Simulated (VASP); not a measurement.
# Na6PdSe4 (a cell with a defect) in VASP: single point with r2SCAN

Aim: the single point of Na6PdSe4 (a cell with a defect) with r2SCAN.

All numbers are computed with VASP 6.6.1; they aren't measurements. Logs are shortened: lines on timing, memory, paths and dates and some standing lists are left out, and cuts for length are marked.

## (1) The cell of the first run

The cell holds a defect, 11 atoms: a = 7.232 Å, b = 7.133 Å, c = 7.187 Å, α = 64.05°, β = 64.78°, γ = 64.72°.

## (2) Single point, r2SCAN

File POSCAR:

```
Na6PdSe4
1.0
    3.8907720000      2.2378440000      5.6710010000
   -3.7979870000      2.1627490000      5.6371000000
   -0.0186410000     -4.4240620000      5.6633440000
Se Na Pd
4 6 1
Direct
    0.1129210000      0.1417640000      0.1473640000
    0.3588030000      0.3571710000      0.3522230000
    0.8597010000      0.8601570000      0.8706370000
    0.6499530000      0.6393270000      0.6364890000
    0.9589490000      0.5202920000      0.2801970000
    0.2452270000      0.9734450000      0.5349360000
    0.5211050000      0.2568370000      0.9863360000
    0.0278050000      0.4783270000      0.7513860000
    0.7493530000      0.0278280000      0.4742290000
    0.4933830000      0.7411010000      0.0214160000
    0.4912090000      0.5031260000      0.5165850000
```

File INCAR.step1:

```
SYSTEM = Na6PdSe4
PREC = Accurate
ENCUT = 520
ISMEAR = 0
SIGMA = 0.0266
LREAL = .False.
LASPH = .True.
NELM = 100
NBANDS = 49
GGA = PE
ALGO = Normal
EDIFF = 1E-4
LWAVE = .True.
LCHARG = .False.
```

File INCAR.step2:

```
SYSTEM = Na6PdSe4
PREC = Accurate
ENCUT = 520
EDIFF = 1E-7
ISMEAR = 0
SIGMA = 0.0266
LREAL = .False.
LASPH = .True.
NELM = 100
ALGO = Normal
ISIF = 2
LWAVE = .False.
LCHARG = .False.
METAGGA = R2SCAN
LMIXTAU = .True.
NBANDS = 49
ISTART = 1
```

File KPOINTS:

```
Automatic mesh
0
Gamma
  3 3 3
  0.5 0.5 0
```

Potentials or basis: VASP PAW PBE potentials, release 64 (Se, Na_pv, Pd).

Started as:

```bash
> cat potpaw_PBE.64/Se/POTCAR potpaw_PBE.64/Na_pv/POTCAR potpaw_PBE.64/Pd/POTCAR > POTCAR
> cp INCAR.step1 INCAR
> mpirun -np 1 vasp_std > vasp.out
> cp INCAR.step2 INCAR
> mpirun -np 1 vasp_std > vasp.out
```

OUTCAR:

```text
SYSTEM = Na6PdSe4
   PREC = Accurate
   ENCUT = 520
   EDIFF = 1E-7
   ISMEAR = 0
   LREAL = .False.
   LASPH = .True.
   NELM = 100
   ISIF = 2
   METAGGA = R2SCAN
   ISTART = 1

 ion  position               nearest neighbor table
   1  0.113  0.142  0.147-
   2  0.359  0.357  0.352-  11 2.51   7 2.67   6 2.78
   3  0.860  0.860  0.871-  10 2.75
   4  0.650  0.639  0.636-  11 2.35   5 2.77   9 2.78
   5  0.959  0.520  0.280-   4 2.77  11 3.10
   6  0.245  0.973  0.535-   2 2.78  11 3.09
   7  0.521  0.257  0.986-   2 2.67  11 3.10
   8  0.028  0.478  0.751-  11 3.09
   9  0.749  0.028  0.474-   4 2.78
  10  0.493  0.741  0.021-   3 2.75
  11  0.491  0.503  0.517-   4 2.35   2 2.51   6 3.09   8 3.09   5 3.10   7 3.10

  LATTYP: Found a triclinic cell.
 ALAT       =    13.0504823729
 B/A-ratio  =     0.5506711935
 C/A-ratio  =     0.5891889837
 COS(alpha) =     0.0051314713
 COS(beta)  =     0.3073573670
 COS(gamma) =     0.8652350797

  Lattice vectors:

 A1 = (  -3.9280540000, -11.0859680000,   5.6556870000)
 A2 = (  -0.0186410000,  -4.4240620000,   5.6633440000)
 A3 = (  -7.6887590000,  -0.0750950000,  -0.0339010000)

Analysis of symmetry for initial positions (statically):
=====================================================================
 Subroutine PRICEL returns:
 Original cell was already a primitive cell.

 Routine SETGRP: Setting up the symmetry group for a
 triclinic supercell.

 Subroutine GETGRP returns: Found  1 space group operations
 (whereof  1 operations were pure point group operations)
 out of a pool of  2 trial point group operations.

The static configuration has the point symmetry C_1 .

Analysis of symmetry for dynamics (positions and initial velocities):
=====================================================================
 Subroutine PRICEL returns:
 Original cell was already a primitive cell.

 Routine SETGRP: Setting up the symmetry group for a
 triclinic supercell.

 Subroutine GETGRP returns: Found  1 space group operations
 (whereof  1 operations were pure point group operations)
 out of a pool of  2 trial point group operations.

The dynamic configuration has the point symmetry C_1 .

 Subroutine INISYM returns: Found  1 space group operations
 (whereof  1 operations are pure point group operations),
 and found     1 'primitive' translations

----------------------------------------------------------------------------------------

                                     Primitive cell

  volume of cell :     288.1023

  direct lattice vectors                    reciprocal lattice vectors
     3.890772000  2.237844000  5.671001000     0.129076618  0.074293836  0.058461336
    -3.797987000  2.162749000  5.637100000    -0.131073370  0.076849414  0.059601400
    -0.018641000 -4.424062000  5.663344000     0.001214842 -0.150887576  0.058708539

  length of vectors
     7.232309788  7.132957654  7.186524705     0.159993985  0.163212707  0.161911176

  position of ions in fractional coordinates (direct lattice)
     0.112921000  0.141764000  0.147364000
     0.358803000  0.357171000  0.352223000
     0.859701000  0.860157000  0.870637000
     0.649953000  0.639327000  0.636489000
     0.958949000  0.520292000  0.280197000
     0.245227000  0.973445000  0.534936000
     0.521105000  0.256837000  0.986336000
     0.027805000  0.478327000  0.751386000
     0.749353000  0.027828000  0.474229000
     0.493383000  0.741101000  0.021416000
     0.491209000  0.503126000  0.516585000

  ion indices of the primitive-cell ions
   primitive index   ion index
                 1           1
                 2           2
                 3           3
                 4           4
                 5           5
                 6           6
                 7           7
                 8           8
                 9           9
                10          10
                11          11

----------------------------------------------------------------------------------------

 KPOINTS: Automatic mesh

Automatic generation of k-mesh.
 Grid dimensions read from file:
 generate k-points for:    3    3    3

 Generating k-lattice:

  Cartesian coordinates                     Fractional coordinates (reciprocal lattice)
     0.043025539  0.024764612  0.019487112     0.333333333  0.000000000 -0.000000000
    -0.043691123  0.025616471  0.019867133     0.000000000  0.333333333  0.000000000
     0.000404947 -0.050295859  0.019569513     0.000000000  0.000000000  0.333333333

  Length of vectors
     0.053331328  0.054404236  0.053970392

  Shift w.r.t. Gamma in fractional coordinates (k-lattice)
     0.500000000  0.500000000  0.000000000

 Subroutine IBZKPT returns following result:
 ===========================================

 Found     14 irreducible k-points:

 Following reciprocal coordinates:
            Coordinates               Weight
  0.166667  0.166667  0.000000      2.000000
  0.500000  0.166667 -0.000000      2.000000
 -0.166667  0.166667  0.000000      2.000000
  0.166667  0.500000 -0.000000      2.000000
  0.500000  0.500000 -0.000000      1.000000
  0.166667  0.166667  0.333333      2.000000
  0.500000  0.166667  0.333333      2.000000
 -0.166667  0.166667  0.333333      2.000000
  0.166667  0.500000  0.333333      2.000000
  0.500000  0.500000  0.333333      2.000000
 -0.166667  0.500000  0.333333      2.000000
  0.166667 -0.166667  0.333333      2.000000
  0.500000 -0.166667  0.333333      2.000000
 -0.166667 -0.166667  0.333333      2.000000
   k-points           NKPTS =     14   k-points in BZ     NKDIM =     14   number of bands    NBANDS=     49
   number of dos      NEDOS =    301   number of ions     NIONS =     11
   total plane-waves  NPLWV = 157464
   dimension x,y,z NGX =    54 NGY =   54 NGZ =   54
   dimension x,y,z NGXF=   108 NGYF=  108 NGZF=  108
   ions per type =               4   6   1
   NGX,Y,Z   is equivalent  to a cutoff of  12.41, 12.59, 12.49 a.u.
   NGXF,Y,Z  is equivalent  to a cutoff of  24.83, 25.17, 24.98 a.u.
 SYSTEM =  Na6PdSe4
   PREC   = accura    normal or accurate (medium, high low for compatibility)
   ISTART =      1    job   : 0-new  1-cont  2-samecut
   ICHARG =      0    charge: 1-file 2-atom 10-const
   ISPIN  =      1    spin polarized calculation?
   LNONCOLLINEAR =      F non collinear calculations
   LSORBIT =      F    spin-orbit coupling
   LASPH  =      T    aspherical Exc in radial PAW
   ENCUT  =  520.0 eV  38.22 Ry    6.18 a.u.  13.45 13.26 13.36*2*pi/ulx,y,z
   NELM   =    100;   NELMIN=  2; NELMDL=  0     # of ELM steps
   EDIFF  = 0.1E-06   stopping-criterion for ELM
   LREAL  =      F    real-space projection
   EDIFFG = 0.1E-05   stopping-criterion for IOM
   NSW    =      0    number of steps for IOM
   IBRION =     -1    ionic relax: 0-MD 1-quasi-New 2-CG
   NFREE  =      0    steps in history (QN), initial steepest desc. (CG)
   ISIF   =      2    stress and relaxation
   ISYM   =      2    0-nonsym 1-usesym 2-fastsym
   POTIM  = 0.5000    time-step for ionic-motion
   TEBEG  =    0.0;   TEEND  =   0.0 temperature during run
   PSTRESS=    0.0 pullay stress
   NELECT =      76.0000    total number of electrons
   NUPDOWN=      -1.0000    fix difference up-down
   EMIN   =  10.00;   EMAX   =-10.00  energy-range for DOS
   EFERMI =   0.00;   METHOD = LEGACY
   ISMEAR =     0;   SIGMA  =   0.03  broadening in eV -4-tet -1-fermi 0-gaus
   EFERMI_NEDOS =   21; number of points for ismear=-14 and -15
   IALGO  =     38    algorithm
   IMIX   =      4    mixing-type and parameters
     AMIX     =   0.40;   BMIX     =  1.00
     AMIX_MAG =   1.60;   BMIX_MAG =  1.00
  volume/ion in A,a.u.               =      26.19       176.75
  Fermi-wavevector in a.u.,A,eV,Ry     =   1.049938  1.984096 14.998661  1.102370
  Thomas-Fermi vector in A             =   2.184921
   LORBIT       =      0    0 simple, 1 ext, 2 COOP (PROOUT), +10 PAW based schemes
   METAGGA = R2SCAN    functional components
   LHFCALC =     F    Hartree Fock is set to
   AEXX    =    0.0000 exact exchange contribution
   IVDW    =     0    specifies the selected vdW correction
   LEPSILON=     F    determine dielectric tensor
   LRPA    =     F    only Hartree local field effects (RPA)
 non-spin polarized calculation
 Gauss-broadening in eV      SIGMA  =   0.03
  energy-cutoff  :      520.00
  volume of cell :      288.10
 maximum number of plane-waves:      7774
 NGX is ok and might be reduce to    54
   NGX = 27   NGY = 27   NGZ = 27

 number of electron      76.0000009 magnetization

 Free energy of the ion-electron system (eV)
  ---------------------------------------------------
  ext. energy  EPLUGINS =         0.00000000
  ---------------------------------------------------
  free energy    TOTEN  =      -110.73329130 eV

  energy without entropy =     -110.72792900  energy(sigma->0) =     -110.73061015

 E-fermi :   0.2568     XC(G=0):  -8.3775

 val. band max:        0.2440106216   @ k =   0.5000   0.5000  -0.0000
 cond. band min:       0.2610855846   @ k =  -0.1667   0.5000   0.3333
 fundamental gap:      0.0170749630
 Fermi energy:         0.2568401187

 k-point     1 :       0.1667    0.1667    0.0000
  band No.  band energies     occupation
      1     -23.3880      2.00000
      2     -23.3752      2.00000
      3     -23.3586      2.00000
      4     -23.3508      2.00000
      5     -23.3488      2.00000
      6     -23.3301      2.00000
[... 41 lines left out ...]
     48       7.8279      0.00000
     49       8.2546      0.00000

 k-point     2 :       0.5000    0.1667   -0.0000
  band No.  band energies     occupation
      1     -23.3880      2.00000
      2     -23.3752      2.00000
      3     -23.3584      2.00000
      4     -23.3509      2.00000
      5     -23.3487      2.00000
      6     -23.3299      2.00000
[... 616 lines left out ...]
 k-point    14 :      -0.1667   -0.1667    0.3333
  band No.  band energies     occupation
      1     -23.3880      2.00000
      2     -23.3753      2.00000
      3     -23.3584      2.00000
      4     -23.3505      2.00000
      5     -23.3490      2.00000
      6     -23.3300      2.00000
[... 41 lines left out ...]
     48       7.0424      0.00000
     49       7.5608      0.00000

------------------------ aborting loop because EDIFF is reached ----------------------------------------

  FORCE on cell =-STRESS in cart. coord.  units (eV):
  Direction    XX          YY          ZZ          XY          YZ          ZX
  --------------------------------------------------------------------------------------
  -------------------------------------------------------------------------------------
  Total        0.9150385      1.9584337      0.4603753      0.4964164      0.0792182     -0.4001274
  in kB        5.0886575     10.8911242      2.5602118      2.7606414      0.4405434     -2.2251648
  external PRESSURE =       6.1799978 kB  Pullay stress =       0.0000000 kB

 VOLUME and BASIS-vectors are now :
 -----------------------------------------------------------------------------
  energy-cutoff  :      520.00
  volume of cell :      288.10
      direct lattice vectors                 reciprocal lattice vectors
     3.890772000  2.237844000  5.671001000     0.129076618  0.074293836  0.058461336
    -3.797987000  2.162749000  5.637100000    -0.131073370  0.076849414  0.059601400
    -0.018641000 -4.424062000  5.663344000     0.001214842 -0.150887576  0.058708539

 POSITION                                       TOTAL-FORCE (eV/Angst)
 -----------------------------------------------------------------------------------
     -0.10181     -0.09265      2.27409         0.293843      0.197224     -0.194463
      0.03292      0.01716      6.04294        -0.064931     -0.170729      1.537643
      0.06181     -0.06757     14.65487        -0.075650      0.066007      0.531988
      0.08880      0.02133     10.89449        -0.113195     -0.058808     -0.319051
      1.74977      2.03163      9.95799        -0.188567      0.479695     -0.321186
     -2.75298      0.28751      9.90762         0.061449     -0.363245     -0.236482
      1.03365     -2.64199      9.98896         0.402427      0.288749     -0.528180
     -1.72250     -2.22745      7.10942         0.407141     -0.106144      0.139681
      2.80103     -0.36090      7.09217        -0.142986      0.268736      0.200956
     -0.89545      2.61218      7.09692        -0.502980     -0.441155      0.138964
     -0.00931     -0.09802      8.54742        -0.076551     -0.160329     -0.949870
 -----------------------------------------------------------------------------------
    total drift:                                0.030639      0.044407      0.014638

  FREE ENERGIE OF THE ION-ELECTRON SYSTEM (eV)
  ---------------------------------------------------
  free  energy   TOTEN  =      -110.7332912998 eV

  energy  without entropy=     -110.7279289951  energy(sigma->0) =     -110.73061015
```

It took 22 min on 1 thread of Intel Xeon Platinum 8259CL at 2.50GHz (Skylake/Cascade Lake), shared host; peak memory 0.53 GiB.

What came out:

- Free energy: -110.7333 eV
- Pressure: 0.6 GPa
- Largest force: 1.548 eV/Å
- Band gap on the k mesh: zero (bands 38 and 39 overlap by 0.09 eV)

Forces on the atoms (eV/Å):
```
Se   0.294  0.197 -0.194
Se  -0.065 -0.171  1.538
Se  -0.076  0.066  0.532
Se  -0.113 -0.059 -0.319
Na  -0.189  0.480 -0.321
Na   0.061 -0.363 -0.236
Na   0.402  0.289 -0.528
Na   0.407 -0.106  0.140
Na  -0.143  0.269  0.201
Na  -0.503 -0.441  0.139
Pd  -0.077 -0.160 -0.950
```

Levels at points of the mesh, in eV from the Fermi level:
| k point | band 35 | band 36 | band 37 | band 38 | band 39 | band 40 | band 41 | band 42 |
| --- | --- | --- | --- | --- | --- | --- | --- | --- |
| (0.50, 0.50, 0.00) | -0.25 | -0.19 | -0.10 | -0.01 | 0.11 | 3.93 | 4.34 | 4.80 |

Caveat: the PAW data sets were made with another functional, which shifts forces and pressure a little.
